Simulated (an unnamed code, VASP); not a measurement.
# Cs: VASP beside the unnamed code

```
Cs
1.0
     5.13789    0.00000    0.00000
    -2.56895    4.44954    0.00000
     0.00000    0.00000   16.83671
Cs
4
Direct
  0.00000 0.00000 0.00000
  0.00000 0.00000 0.50000
  0.33333 0.66667 0.25000
  0.66667 0.33333 0.75000
```

Alike in both runs: functional LDA; k mesh 7 × 7 × 2; occupations fermi-dirac, width 0.1 eV; no spin polarisation.

The unnamed code relaxed the structure, and its values are those at the end. VASP's run is a single point on that final structure, the one shown.

```csv
,VASP,unnamed code
version,VASP 6.6.1,unnamed code
potentials or method,"VASP PAW LDA potentials, release 64 (Cs_sv), cutoff 520 eV","plane waves (420 eV) with PAW, scalar-relativistic"
valence electrons in the cell,36,36
```

|  | VASP | unnamed code | unnamed code less VASP |
| --- | --- | --- | --- |
| pressure (GPa) | 0.0 | 0.0 | +0.01 |

LDA's correlation is that of Perdew and Zunger in VASP and of Perdew and Wang (1992) in the unnamed code.

Spin-orbit coupling is off throughout.
